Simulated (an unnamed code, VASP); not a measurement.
# One calculation of HfTa4F, two programs

```
Hf Ta F
1.0
    -2.98757    2.98757    3.01367
     2.98757   -2.98757    3.01367
     2.98757    2.98757   -3.01367
Hf Ta F
1 4 1
Cartesian
  0.0000 0.0000 3.0137
  1.4938 1.4938 1.5068
  1.4938 1.4938 -1.5068
  -1.4938 1.4938 1.5068
  1.4938 -1.4938 1.5068
  0.0000 0.0000 0.0000
```

Alike in both runs: task single point; functional PBE; k mesh 4 × 4 × 4; occupations gaussian, width 0.1 eV; collinear spin.

|  | VASP | unnamed code |
| --- | --- | --- |
| version | VASP 6.6.1 | unnamed code |
| potentials or method | VASP PAW PBE potentials, release 64 (Hf_pv, Ta_pv, F) | scalar-relativistic, plane waves, PAW |
| plane-wave cutoff (eV) | 600 | 420 |
| valence electrons in the cell | 61 | 85 |

```tsv
	VASP	unnamed code	unnamed code less VASP
gap on the k mesh at the Fermi level (eV)	none	none	-
pressure (GPa)	16.6	16.6	0.00
traceless stress, the component that is largest in VASP (GPa)	1.57	1.56	-0.011
net moment per atom (μB)	0.00	0.00	0.000
```

A gap of «none» marks a metal or a gap that the smearing closes. VASP's potentials hold 61 valence electrons a cell and the unnamed code's 85, so a difference there can come from the potentials and not from the codes. The unnamed code's warnings: seeded moment not kept.

The k mesh is coarse, so the values compare programs but aren't converged. Spin-orbit coupling is off throughout.

Time and hardware:

|  | VASP | unnamed code |
| --- | --- | --- |
| wall time | not given | 20 s |
| run on | 1 core | 1 thread |
| processor | virtual AMD Turin | Arm Neoverse V1 |
| launch command | `mpirun -np 1 vasp_std > vasp.out` | `dft run input.yaml --threads 1 --pin off --max-ram 2560MiB --backend cpu --events-out ev --progress --plain --runs-dir out` |

Each time is that of a single run on a host shared with other jobs, which can slow it. A run may also have computed things that aren't shown. The unnamed code was a development build.
